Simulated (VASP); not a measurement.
Write the native input for VASP 6.6.1 that does the following.

```
Task                    : single point
Functional              : PBE
Potentials or basis     : VASP PAW PBE potentials, release 64 (Mg, Si, N)
Cutoff                  : 520 eV
k mesh                  : 10 × 10 × 10
Occupations             : gaussian, width 0.1 eV
Spin                    : no spin polarisation
Dipole correction       : no
k mesh for the DOS      : 15 × 15 × 15
Occupations for the DOS : tetrahedron
Further INCAR settings  : ALGO = Normal; EDIFF = 1e-06; NBANDS = 16
```

The system is Mg3SiN.

```xyz
5
Lattice="4.2510 0.0000 0.0000 0.0000 4.2510 0.0000 0.0000 0.0000 4.2510" Properties=species:S:1:pos:R:3 pbc="T T T"
Mg    2.1255    0.0000    2.1255
Mg    2.1255    2.1255    0.0000
Mg    0.0000    2.1255    2.1255
Si    0.0000    0.0000    0.0000
N     2.1255    2.1255    2.1255
```

The input as run:

POSCAR

```
Mg3SiN
1.0
    4.2510136713      0.0000000000      0.0000000000
    0.0000000000      4.2510136713      0.0000000000
    0.0000000000      0.0000000000      4.2510136713
Mg Si N
3 1 1
Direct
    0.5000000000      0.0000000000      0.5000000000
    0.5000000000      0.5000000000      0.0000000000
    0.0000000000      0.5000000000      0.5000000000
    0.0000000000      0.0000000000      0.0000000000
    0.5000000000      0.5000000000      0.5000000000
```

INCAR.step1

```
SYSTEM = Mg3SiN
PREC = Accurate
ENCUT = 520
EDIFF = 1E-6
ISMEAR = 0
SIGMA = 0.1
LREAL = .False.
LASPH = .True.
NELM = 120
ALGO = Normal
ISIF = 2
LWAVE = .False.
LCHARG = .True.
GGA = PE
NBANDS = 16
GGA_COMPAT = .False.
NEDOS = 2001
LORBIT = 11
```

KPOINTS.step1

```
regular mesh
0
Gamma
  10 10 10
  0 0 0
```

INCAR.step2

```
SYSTEM = Mg3SiN
PREC = Accurate
ENCUT = 520
EDIFF = 1E-6
ISMEAR = -5
SIGMA = 0.1
LREAL = .False.
LASPH = .True.
NELM = 120
ALGO = Normal
ISIF = 2
LWAVE = .False.
LCHARG = .False.
GGA = PE
LORBIT = 10
NBANDS = 16
NEDOS = 2001
ICHARG = 11
GGA_COMPAT = .False.
```

KPOINTS.step2

```
regular mesh
0
Gamma
  15 15 15
  0 0 0
```

Potentials or basis: VASP PAW PBE potentials, release 64 (Mg, Si, N).

The run is started by

```bash
$ cat potpaw_PBE.64/Mg/POTCAR potpaw_PBE.64/Si/POTCAR potpaw_PBE.64/N/POTCAR > POTCAR
$ cp INCAR.step1 INCAR
$ cp KPOINTS.step1 KPOINTS
$ mpirun -np 1 vasp_std > vasp.out
$ cp INCAR.step2 INCAR
$ cp KPOINTS.step2 KPOINTS
$ mpirun -np 1 vasp_std > vasp.out
```

It gave:

* Valence electrons inside the program's atomic spheres: Mg 0.37; Si 1.63; N 3.71

Run time: 89 s on 1 thread of Intel(R) Xeon(R) Processor (Emerald Rapids) (shared host), peak memory 0.29 GiB.
